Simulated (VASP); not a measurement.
Runs of VASP 6.6.1 on MgC3. The structure is that of space group Pm-3m (No. 221), or close to it. The cells are those of the table. 

```csv
task,cell,k mesh,cutoff (eV),gap on the mesh (eV),pressure (GPa),relaxed volume (Å³/atom)
single point,"a = 3.432 Å, 4 atoms",6 × 6 × 6,520,none,-14.6,-
single point,"a = 3.267 Å, 4 atoms",6 × 6 × 6,520,none,(a),-
single point,"a = 3.267 Å, 4 atoms",14 × 14 × 14,520,none,-0.3,-
relaxation of cell and atoms,"relaxed from a = 3.267 Å, 4 atoms",14 × 14 × 14,600,none,0.0,8.69
relaxation of cell and atoms,"relaxed from a = 3.432 Å, 4 atoms",6 × 6 × 6,600,none,-0.3,8.69
```

Alike in all rows: level PBE; potentials or basis VASP PAW PBE potentials, release 64 (Mg, C); no spin polarisation; smearing gaussian 0.1 eV.

Problem. Estimate the missing entries.

Solution. (a) -0.5.

Caveats: the cell stands under tension (at least some runs).

A gap of «none» marks levels without a gap at the run's occupations.

Time and hardware: 5 timed runs behind this (inputs of 4 atoms) took 3.1 to 70 s of wall time each (median 21 s), on one MPI rank of Intel Xeon 8481C or Intel Xeon Platinum 8259CL (Skylake/Cascade Lake). The hosts were shared, so the times are rough.
